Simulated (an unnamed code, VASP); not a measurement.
# Ta2N: VASP beside the unnamed code

Contents of INCAR:

```
SYSTEM = Ta2N
  PREC = Accurate
  ENCUT = 520
  EDIFF = 1E-7
  ISMEAR = 0
  SIGMA = 0.15
  LREAL = .False.
  LASPH = .True.
  NELM = 60
  ALGO = Normal
  ISIF = 2
  LWAVE = .False.
  LCHARG = .True.
  LELF = .True.
  LVHAR = .True.
  NBANDS = 20
```

The input KPOINTS:

```
Automatic mesh
0
Gamma
  18 18 10
  0 0 0
```

POSCAR

```
Ta2N
1.0
    3.1725089926      0.0000000000      0.0000000000
   -1.5862544963      2.7474733813      0.0000000000
    0.0000000000      0.0000000000      4.5779304764
Ta N
2 1
Direct
    0.6666666667      0.3333333333      0.7466885012
    0.3333333333      0.6666666667      0.2533114988
    0.0000000000      0.0000000000      0.0000000000
```

Input for the unnamed code:

```yaml
crystal:
  lattice:
    - [3.1725089926, 0.0, 0.0]
    - [-1.5862544963, 2.7474733813, 0.0]
    - [0.0, 0.0, 4.5779304764]
  atoms:
    - { symbol: Ta, position: [0.6666666667, 0.3333333333, 0.7466885012] }
    - { symbol: Ta, position: [0.3333333333, 0.6666666667, 0.2533114988] }
    - { symbol: "N", position: [0.0, 0.0, 0.0] }
basis:
  ecutwfc: 520.0
kpoints:
  mp_grid: { grid: [18, 18, 10] }
hamiltonian:
  xc: lda
  pseudopotentials: { kind: paw, paw: { folder: soft_1 } }
scf:
  occupations: { method: gaussian, width: 0.15 }
output:
  forces: true
  stress: true
  eigenvalues: true
```

Alike in both runs: task single point; functional LDA; k mesh 18 × 18 × 10; occupations gaussian, width 0.15 eV; no spin polarisation.

|  | VASP | unnamed code |
| --- | --- | --- |
| version | VASP 6.6.1 | unnamed code |
| potentials or method | VASP PAW LDA potentials, release 64 (Ta_pv, N), cutoff 520 eV | scalar-relativistic, plane waves, PAW |
| valence electrons in the cell | 27 | 31 |

|  | VASP | unnamed code | unnamed code less VASP |
| --- | --- | --- | --- |
| gap on the k mesh at the Fermi level (eV) | none | none | - |
| pressure (GPa) | -5.6 | -7.1 | -1.41 |
| traceless stress, the component that is largest in VASP (GPa) | 12.97 | 13.01 | +0.046 |
| rms of the force components (eV/Å) | 0.317 | 0.340 | +0.0226 |

LDA's correlation is that of Perdew and Zunger in VASP and of Perdew and Wang (1992) in the unnamed code. Atom by atom the forces differ by 0.023 eV/Å (rms over components). A gap of «none» marks a metal or a gap that the smearing closes. VASP's potentials hold 27 valence electrons a cell and the unnamed code's 31, so a difference there can come from the potentials and not from the codes.

Neither program's run includes spin-orbit coupling.

Run times:

|  | VASP | unnamed code |
| --- | --- | --- |
| wall time | not given | 15 s |
| run on | 1 core | 2 threads |
| processor | AMD EPYC 7R13 | Arm Neoverse N1 |
| launch command | `mpirun -np 1 vasp_std > vasp.out` | `dft run input.yaml --threads 2 --pin off --max-ram 4096MiB --backend cpu --events-out ev --progress --plain --runs-dir out` |

Each run was timed once on a host shared with other jobs, which can slow it. A run may also have computed things that aren't shown. The unnamed code was a development build. These times show the scale of the cost.
